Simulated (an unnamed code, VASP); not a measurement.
## One calculation of HfO2, two programs

```xyz
12
Lattice="5.2289 0.0000 0.0000 0.0000 5.0179 0.0000 0.0000 0.0000 5.0422" Properties=species:S:1:pos:R:3 pbc="T T T"
Hf    0.1720    1.3425    1.2218
Hf    2.4424    1.3425    3.7429
Hf    2.7865    3.6754    1.2218
Hf    5.0569    3.6754    3.7429
O     1.9243    0.3598    1.9155
O     0.6902    0.3598    4.4366
O     3.8379    2.3067    2.4747
O     4.0055    2.3067    4.9958
O     1.3910    2.7112    4.9958
O     1.2234    2.7112    2.4747
O     4.5387    4.6581    1.9155
O     3.3046    4.6581    4.4366
```

Alike in both runs: task single point; functional PBEsol; k mesh 4 × 4 × 4; occupations gaussian, width 0.02 eV; no spin polarisation.

```csv
,VASP,unnamed code
version,VASP 6.6.1,unnamed code
potentials or method,"VASP PAW PBE potentials, release 64 (Hf_pv, O)","scalar-relativistic, plane waves, PAW"
plane-wave cutoff (eV),600,420
valence electrons in the cell,88,152
```

|  | VASP | unnamed code | unnamed code less VASP |
| --- | --- | --- | --- |
| gap on the k mesh at the Fermi level (eV) | 4.34 | 4.38 | +0.041 |
| least direct gap on the mesh (eV) | 4.54 | 4.58 | +0.033 |
| pressure (GPa) | -3.5 | 0.0 | +3.46 |
| traceless stress, the component that is largest in VASP (GPa) | -0.09 | 0.00 | +0.089 |
| rms of the force components (eV/Å) | 0.028 | 0.000 | -0.0279 |

VASP's potentials were made for PBE, not for PBEsol, and the unnamed code warns of the same on its side. Atom by atom the forces differ by 0.028 eV/Å (rms over components). With one functional, cell and mesh, what is left measures potentials, basis and numerics. VASP's potentials hold 88 valence electrons a cell and the unnamed code's 152, so a difference there can come from the potentials and not from the codes.

Neither program's run includes spin-orbit coupling.

Time and hardware:

- unnamed code: 11 s of wall time on 3 threads of an Intel Xeon at 2.3 GHz, started by `dft run input.yaml --threads 3 --pin off --max-ram 6144MiB --backend cpu --events-out ev --progress --plain --runs-dir out`.

Each time is that of a single run on a shared host, so it is rough. A run may also have computed things that aren't shown. The unnamed code was a development build. These times show the scale of the cost.
